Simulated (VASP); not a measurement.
A run of VASP 6.6.1:

The input INCAR:

```
PREC = Accurate ; ENCUT = 520
EDIFF = 1E-6 ; ISMEAR = -1
SIGMA = 0.02 ; LREAL = Auto
LASPH = T ; NELM = 100
ALGO = Normal ; ISIF = 2
LWAVE = F ; LCHARG = F
GGA = PS ; NBANDS = 62
```

File KPOINTS:

```
Automatic mesh
0
Gamma
  2 2 2
  0.5 0.5 0.5
```

The input POSCAR:

```
ScHO2
1.0
    3.2571370200      0.0000000000     -4.0363447400
    3.2571370200      0.0000000000      4.0363447400
   -1.6285685100     -6.4535705700      0.0000000000
Sc H O
4 4 8
Direct
    0.7856300415      0.5429163827      0.6494186365
    0.2857349639      0.0375953563      0.6512745083
    0.2230299040      0.4595329932      0.3582912707
    0.7044553623      0.9610603023      0.3468486128
    0.2203973391      0.7652291465      0.9586446654
    0.7041453374      0.2702024726      0.9551396290
    0.9910487313      0.0422145146      0.0349877634
    0.4758462570      0.5155668484      0.0308929759
    0.9695239870      0.7291622086      0.4336782204
    0.4810763297      0.2399343900      0.4313233999
    0.0038041549      0.2665401372      0.5685277569
    0.5209510955      0.7869761923      0.5639801968
    0.1043008307      0.8409968246      0.8601971482
    0.5902121307      0.3329779084      0.8529794383
    0.9263474962      0.1500555286      0.1437901685
    0.4191556929      0.6390767000      0.1304144722
```

Potentials or basis: VASP PAW PBE potentials, release 64 (Sc_sv, H, O).

Run with:

```bash
$ cat potpaw_PBE.64/Sc_sv/POTCAR potpaw_PBE.64/H/POTCAR potpaw_PBE.64/O/POTCAR > POTCAR
$ mpirun -np 1 vasp_std > vasp.out
```

Hardware: 1 thread of Intel(R) Xeon(R) Platinum 8488C (Sapphire Rapids) (shared host).

Problem. How long does it take, and how much memory?

Solution. Wall time 110 s on 1 thread of Intel(R) Xeon(R) Platinum 8488C (Sapphire Rapids), on a shared host, peak memory 0.27 GiB. Counts: scf iterations 15, k points 4.
